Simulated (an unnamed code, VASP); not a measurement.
# Two plane-wave programs on W3N

INCAR

```
PREC = Accurate
ENCUT = 520
EDIFF = 1E-6
ISMEAR = 0
SIGMA = 0.1
LREAL = F
LASPH = T
NELM = 200
ALGO = Normal
ISIF = 2
LWAVE = F
LCHARG = T
ISPIN = 2
MAGMOM = 0 0 0 3
LORBIT = 11
LMAXMIX = 4
LDIPOL = T
IDIPOL = 3
DIPOL = 0.5 0.5 0.338
GGA = PS
LELF = T
LVHAR = T
LVACPOTAV = T
NBANDS = 36
GGA_COMPAT = F
NELMDL = -8
```

File KPOINTS:

```
regular mesh
0
Gamma
  12 12 1
```

Contents of POSCAR:

```
W3N
1.0
    2.8270069230      0.0000000000      0.0000000000
   -1.4135034615      2.4482598120      0.0000000000
    0.0000000000      0.0000000000     21.6494001869
W N
3 1
Direct
    0.6666666667      0.3333333333      0.1847626246
    0.3333333333      0.6666666667      0.2921453723
    0.0000000000      0.0000000000      0.3995214700
    0.6666666667     -0.6666666667      0.4757360526
```

Input for the unnamed code:

```yaml
crystal:
  lattice:
    - [2.827006923, 0.0, 0.0]
    - [-1.4135034615, 2.448259812, 0.0]
    - [0.0, 0.0, 21.6494001869]
  atoms:
    - { symbol: W, position: [0.6666666667, 0.3333333333, 0.1847626246] }
    - { symbol: W, position: [0.3333333333, 0.6666666667, 0.2921453723] }
    - { symbol: W, position: [0.0, 0.0, 0.39952147] }
    - { symbol: "N", position: [0.6666666667, -0.6666666667, 0.4757360526], spin: 3.0 }
basis:
  ecutwfc: 420
kpoints:
  mp_grid: { grid: [12, 12, 1] }
hamiltonian:
  xc: pbesol
scf:
  occupations: { method: gaussian, width: 0.1 }
output:
  forces: true
  eigenvalues: true
  populations: true
magnetization:
  spin_polarized: true
efield:
  axis: 3
  dipole_correction: true
  ramp_width: 0.04
```

Alike in both runs: task single point; functional PBEsol; k mesh 12 × 12 × 1; occupations gaussian, width 0.1 eV; collinear spin.

|  | VASP | unnamed code |
| --- | --- | --- |
| version | VASP 6.6.1 | unnamed code |
| potentials or method | VASP PAW PBE potentials, release 64 (W_sv, N) | scalar-relativistic, plane waves, PAW |
| plane-wave cutoff (eV) | 520 | 420 |
| valence electrons in the cell | 47 | 47 |

The unnamed code gave:

* gap on the k mesh at the Fermi level (eV): none
* rms of the force components (eV/Å): 2.298
* net moment per atom (μB): 0.00
* work function, face that differs most (eV): 5.22

**Question.** Which values does VASP return?

**Answer.** gap on the k mesh at the Fermi level (eV): none; rms of the force components (eV/Å): 2.287; net moment per atom (μB): 0.00; work function, face that differs most (eV): 5.23.

VASP's potentials were made for PBE, not for PBEsol. Atom by atom the forces differ by 0.016 eV/Å (rms over components). A gap of «none» marks a metal or a gap that the smearing closes. The unnamed code's warnings: seeded moment not kept.

Spin-orbit coupling is off throughout.

How long it took:

- unnamed code: 22 s of wall time on 1 thread of an Intel Xeon Platinum 8375C (Ice Lake), started by `dft run input.yaml --threads 1 --pin off --max-ram 3072MiB --backend cpu --events-out ev --progress --plain --runs-dir out`.

Each time is that of a single run on a host shared with other jobs, which can slow it. A time includes anything else that the run computed. The unnamed code was a development build. These times show the scale of the cost.
